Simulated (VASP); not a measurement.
# CaHfTe3 (P6_3/mmc) in VASP: a series of runs, part 2 of 2

VASP 6.6.1. Earlier steps stand in the parts before.

### Step 3. Relaxation of cell and atoms, PBE

Contents of INCAR:

```
  PREC = Accurate
  ENCUT = 500
  EDIFF = 1E-7
  ISMEAR = 0
  SIGMA = 0.1
  LREAL = F
  LASPH = T
  NELM = 120
  ALGO = Normal
  ISIF = 3
  LWAVE = F
  LCHARG = F
  GGA = PE
  IBRION = 2
  NSW = 100
  EDIFFG = -0.01
  GGA_COMPAT = F
  NELMIN = 4
```

Contents of KPOINTS:

```
regular mesh
0
Gamma
  6 6 6
```

Contents of POSCAR:

```
CaHfTe3
1.0
    7.6687018332      0.0000000000      0.0000000000
   -3.8343509166      6.6412906016      0.0000000000
    0.0000000000      0.0000000000      6.4516409353
Ca Hf Te
2 2 6
Direct
    0.3333333333      0.6666666667      0.7500000000
    0.6666666667      0.3333333333      0.2500000000
    0.0000000000      0.0000000000      0.5000000000
    0.0000000000      0.0000000000      0.0000000000
    0.1792766642      0.3585533284      0.2500000000
    0.8207233358      0.1792766642      0.7500000000
    0.8207233358      0.6414466716      0.7500000000
    0.1792766642      0.8207233358      0.2500000000
    0.6414466716      0.8207233358      0.2500000000
    0.3585533284      0.1792766642      0.7500000000
```

Potentials or basis: VASP PAW PBE potentials, release 64 (Ca_sv, Hf_pv, Te).

Launch:

```console
$ cat potpaw_PBE.64/Ca_sv/POTCAR potpaw_PBE.64/Hf_pv/POTCAR potpaw_PBE.64/Te/POTCAR > POTCAR
$ mpirun -np 1 vasp_std > vasp.out
```

OUTCAR:

```text
PREC = Accurate
   ENCUT = 500
   EDIFF = 1E-7
   ISMEAR = 0
   LREAL = F
   LASPH = T
   NELM = 120
   ISIF = 3
   GGA = PE
   IBRION = 2
   NSW = 100
   EDIFFG = -0.01
   NELMIN = 4

 ion  position               nearest neighbor table
   1  0.333  0.667  0.750-
   2  0.667  0.333  0.250-
   3  0.000  0.000  0.500-   9 2.88  10 2.88   6 2.88   8 2.88   7 2.88   5 2.88   4 3.23   4 3.23

   4  0.000  0.000  0.000-   9 2.88  10 2.88   6 2.88   8 2.88   7 2.88   5 2.88   3 3.23   3 3.23

   5  0.179  0.359  0.250-   3 2.88   4 2.88   8 3.54   9 3.54
   6  0.821  0.179  0.750-   3 2.88   4 2.88  10 3.54   7 3.54
   7  0.821  0.641  0.750-   3 2.88   4 2.88   6 3.54  10 3.54
   8  0.179  0.821  0.250-   3 2.88   4 2.88   9 3.54   5 3.54
   9  0.641  0.821  0.250-   3 2.88   4 2.88   8 3.54   5 3.54
  10  0.359  0.179  0.750-   3 2.88   4 2.88   6 3.54   7 3.54

  LATTYP: Found a hexagonal cell.
 ALAT       =     7.6687018332
 C/A-ratio  =     0.8412950556

  Lattice vectors:

 A1 = (   7.6687018332,   0.0000000000,   0.0000000000)
 A2 = (  -3.8343509166,   6.6412906016,   0.0000000000)
 A3 = (   0.0000000000,   0.0000000000,   6.4516409353)

Analysis of symmetry for initial positions (statically):
=====================================================================
 Subroutine PRICEL returns:
 Original cell was already a primitive cell.

 Routine SETGRP: Setting up the symmetry group for a
 hexagonal supercell.

[... 169 lines left out ...]
 Gauss-broadening in eV      SIGMA  =   0.10
  energy-cutoff  :      500.00
  volume of cell :      328.58
 maximum number of plane-waves:      8379
 NGX is ok and might be reduce to    56

--------------------------------------- Ionic step        1  -------------------------------------------

 number of electron      76.0000004 magnetization

 Free energy of the ion-electron system (eV)
  ---------------------------------------------------
  ext. energy  EPLUGINS =         0.00000000
  ---------------------------------------------------
  free energy    TOTEN  =       -50.69217557 eV

  energy without entropy =      -50.67414578  energy(sigma->0) =      -50.68316068

 E-fermi :   4.8625     XC(G=0):  -9.0050

 val. band max:        4.8494238923   @ k =   0.1667  -0.0000   0.1667
 cond. band min:       4.9027982892   @ k =   0.1667  -0.0000   0.3333
 fundamental gap:      0.0533743969
 Fermi energy:         4.8624568134

 k-point     1 :       0.0000    0.0000    0.0000
  band No.  band energies     occupation
      1     -38.2228      2.00000
      2     -38.2227      2.00000
      3     -26.5405      2.00000
      4     -26.5154      2.00000
      5     -26.5154      2.00000
      6     -26.4687      2.00000
[... 1274 lines left out ...]
--------------------------------------- Ionic step        4  -------------------------------------------

 number of electron      76.0000003 magnetization

 Free energy of the ion-electron system (eV)
  ---------------------------------------------------
  ext. energy  EPLUGINS =         0.00000000
  ---------------------------------------------------
  free energy    TOTEN  =       -50.69239391 eV

  energy without entropy =      -50.67434596  energy(sigma->0) =      -50.68336993

 E-fermi :   4.8836     XC(G=0):  -9.0144

 val. band max:        4.8704441403   @ k =   0.0000   0.0000   0.0000
 cond. band min:       4.9247014611   @ k =   0.1667  -0.0000   0.3333
 fundamental gap:      0.0542573208
 Fermi energy:         4.8836403418

 k-point     1 :       0.0000    0.0000    0.0000
  band No.  band energies     occupation
      1     -38.1958      2.00000
      2     -38.1957      2.00000
      3     -26.5171      2.00000
      4     -26.4916      2.00000
      5     -26.4916      2.00000
      6     -26.4446      2.00000
[... 1180 lines left out ...]
  FREE ENERGIE OF THE ION-ELECTRON SYSTEM (eV)
  ---------------------------------------------------
  free  energy   TOTEN  =       -50.6923939089 eV

  energy  without entropy=      -50.6743459581  energy(sigma->0) =      -50.68336993

 reached required accuracy - stopping structural energy minimisation
```

OSZICAR:

```text
N       E                     dE             d eps       ncg     rms          rms(c)
DAV:   1     0.504791111523E+03    0.50479E+03   -0.33294E+04  2760   0.141E+03
DAV:   2    -0.633664089075E+01   -0.51113E+03   -0.50105E+03  3164   0.337E+02
DAV:   3    -0.507633439498E+02   -0.44427E+02   -0.43905E+02  3595   0.739E+01
[... 42 lines left out ...]
DAV:   4    -0.506923930983E+02    0.59482E-05   -0.15479E-05  3646   0.147E-02    0.148E-02
DAV:   5    -0.506923932177E+02   -0.11946E-06   -0.24075E-06  3888   0.509E-03    0.742E-03
DAV:   6    -0.506923934725E+02   -0.25474E-06   -0.22249E-07  2496   0.200E-03    0.457E-03
DAV:   7    -0.506923938851E+02   -0.41266E-06   -0.12084E-07  2200   0.155E-03    0.516E-04
DAV:   8    -0.506923939089E+02   -0.23714E-07   -0.24692E-08  1673   0.718E-04
   4 F= -.50692394E+02 E0= -.50683370E+02  d E =-.556655E-04
```

Wall time 26 min (1 thread of Oxide Virtual Turin-like, shared host); peak memory 0.61 GiB.

Results:

| Quantity | Value |
| --- | --- |
| Free energy | -50.6924 eV |
| Relaxed volume | 32.79 Å³/atom |
| Relaxed cell | a = 7.662 Å, b = 7.662 Å, c = 6.448 Å, α = 90.00°, β = 90.00°, γ = 120.00° |
| Space group after relaxing (to 0.1 Å) | P6_3/mmc (No. 194) |
| Energy gained by relaxing | 0.0 meV/atom |
| Ionic steps | 4 |
| Pressure after relaxing | 0.0 GPa |
| Largest force after relaxing | 0.009 eV/Å |
| Band gap on the k mesh | zero (bands 38 and 39 overlap by 0.37 eV) |

Forces on the atoms (eV/Å):
```
Ca   0.000  0.000  0.000
Ca   0.000  0.000  0.000
Hf   0.000  0.000  0.000
Hf   0.000  0.000  0.000
Te   0.000  0.009  0.000
Te  -0.008  0.005  0.000
Te   0.000 -0.009  0.000
Te   0.008 -0.005  0.000
Te  -0.008 -0.005  0.000
Te   0.008  0.005  0.000
```

Step by step:
| step | energy change (eV) | largest force (eV/Å) | pressure (GPa) | volume (Å³) |
| --- | --- | --- | --- | --- |
| 1 | 0.0000 | 0.0039 | -0.08 | 328.58 |
| 2 | -0.0001 | 0.0207 | 0.03 | 327.78 |
| 3 | -0.0002 | 0.0166 | 0.01 | 327.98 |
| 4 | -0.0002 | 0.0092 | 0.00 | 327.87 |

Final structure:
```
Ca Hf Te
1.0
     7.66231    0.00000    0.00000
    -3.83116    6.63576    0.00000
     0.00000    0.00000    6.44835
Ca Hf Te
2 2 6
Direct
  0.33333 0.66667 0.75000
  0.66667 0.33333 0.25000
  0.00000 0.00000 0.50000
  0.00000 0.00000 0.00000
  0.17935 0.35870 0.25000
  0.82065 0.17935 0.75000
  0.82065 0.64130 0.75000
  0.17935 0.82065 0.25000
  0.64130 0.82065 0.25000
  0.35870 0.17935 0.75000
```

Levels at points of the mesh, in eV from the Fermi level:
| k point | band 36 | band 37 | band 38 | band 39 | band 40 | band 41 |
| --- | --- | --- | --- | --- | --- | --- |
| (0.00, 0.00, 0.00) | -0.81 | -0.01 | -0.01 | 0.55 | 0.64 | 0.64 |
| (0.50, 0.00, 0.00) | -0.57 | -0.27 | -0.27 | -0.26 | 1.11 | 1.59 |
| (0.00, 0.00, 0.50) | -0.12 | -0.12 | -0.12 | 0.61 | 0.61 | 1.23 |
| (0.50, 0.00, 0.50) | -1.41 | -0.23 | -0.23 | 1.04 | 1.04 | 1.74 |

Caveat: spin-orbit coupling is left out, which moves the levels of the heavy elements.

The gap in the log of VASP goes by the Fermi energy; the results here count the filled bands.